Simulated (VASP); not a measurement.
Write the native input for VASP 6.6.1 that does the following.

- Task: single point
- Functional: PBEsol
- Potentials or basis: VASP PAW PBE potentials, release 64 (Se)
- Cutoff: 500 eV
- k mesh: 7 × 7 × 6
- Occupations: fermi-dirac, width 0.05 eV
- Spin: no spin polarisation
- Dipole correction: no
- Further INCAR settings: ALGO = Normal; EDIFF = 1e-06; NBANDS = 16

The structure of Se lies in POSCAR:

```
Se
1.0
    4.4105280400      0.0000000000      0.0000000000
   -2.2052640200      3.8196293268      0.0000000000
    0.0000000000      0.0000000000      4.8545280000
Se
3
Direct
    0.7746000000      0.7746000000      0.0000000000
    0.0000000000      0.2254000000      0.6666666667
    0.2254000000      0.0000000000      0.3333333333
```

One way to write it, as run:

INCAR

```
ALGO = Normal ; EDIFF = 1E-6
ENCUT = 500 ; GGA = PS
GGA_COMPAT = False ; ISIF = 2
ISMEAR = -1 ; LASPH = True
LCHARG = False ; LREAL = False
LWAVE = False ; NBANDS = 16
NELM = 120 ; PREC = Accurate
SIGMA = 0.05
```

KPOINTS

```
k-points
0
Gamma
  7 7 6
```

Potentials or basis: VASP PAW PBE potentials, release 64 (Se).

Run with:

```bash
$ cat potpaw_PBE.64/Se/POTCAR > POTCAR
$ mpirun -np 1 vasp_std > vasp.out
```

Results of the run:

```yaml
Pressure: 1.0 GPa
Largest_force: 0.380 eV/Å
Band_gap_on_the_k_mesh: 1.07 eV (least direct gap 1.62 eV)
```

Caveat: the PAW data sets were made with another functional, which shifts forces and pressure a little.

Wall time 23 s on 1 thread of Intel(R) Xeon(R) Platinum 8375C CPU @ 2.90GHz (Ice Lake) (shared host), peak memory 0.19 GiB.
